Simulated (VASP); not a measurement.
Input of a VASP 6.6.1 run:

Contents of INCAR:

```
SYSTEM = SnSe2
PREC     = Accurate       ! precision mode
ENCUT    = 520            ! plane-wave cutoff, eV
EDIFF    = 1E-6           ! SCF threshold, eV
ISMEAR   = 0              ! smearing method
SIGMA    = 0.03           ! smearing width, eV
LREAL    = .FALSE.        ! projectors in reciprocal space
LASPH    = .TRUE.         ! aspherical terms in the spheres
NELM     = 60             ! most SCF steps
ALGO     = Normal         ! electronic algorithm
ISIF     = 2              ! what is computed and relaxed
LWAVE    = .FALSE.        ! write WAVECAR
LCHARG   = .FALSE.        ! write CHGCAR
GGA      = PE             ! functional
IVDW     = 12             ! dispersion correction
NBANDS   = 35             ! bands
```

File KPOINTS:

```
Automatic mesh
0
G
  10 10 3
  0 0 0
```

Contents of POSCAR:

```
SnSe2
1.0
   -3.8390485956      0.0000000000      0.0000000000
   -1.9195242978     -3.3247136102      0.0000000000
    0.0000000000      0.0000000000     11.7232622210
Sn Se
2 4
Direct
    0.0000000000      0.0000000000      0.7691926100
    0.0000000000      0.0000000000      0.2563975367
    0.3333333333      0.3333333333      0.9051617601
    0.3333333333      0.3333333333      0.3923666867
    0.6666666667      0.6666666667      0.1204283866
    0.6666666667      0.6666666667      0.6332234600
```

Potentials or basis: VASP PAW PBE potentials, release 64 (Sn_d, Se).

Run with:

```console
$ cat potpaw_PBE.64/Sn_d/POTCAR potpaw_PBE.64/Se/POTCAR > POTCAR
$ mpirun -np 1 vasp_std > vasp.out
```

Problem. What does it give for the band gap on the k mesh?

Solution. 0.21 eV (least direct gap 0.68 eV).

Problem. What does it give for the pressure?

Solution. 0.6 GPa.

Forces in eV/Å, atoms in the order of the input:
```
Sn   0.000  0.000 -0.058
Sn   0.000  0.000  0.058
Se   0.000  0.000 -0.091
Se   0.000  0.000 -0.005
Se   0.000  0.000  0.091
Se   0.000  0.000  0.005
```

Caveat: the cell differs from its parent crystal (the distance across one plane changed); semilocal functionals underestimate gaps, and a narrow one can read as zero; spin-orbit coupling is left out, which moves the levels of the heavy elements. A k mesh can miss the band edges.

Time and hardware: the PBE+D3(BJ) single point behind this (6 atoms in its input) took 2.2 min (wall time) on one MPI rank of Intel Xeon 6975P-C (Granite Rapids). The host was shared with other jobs.
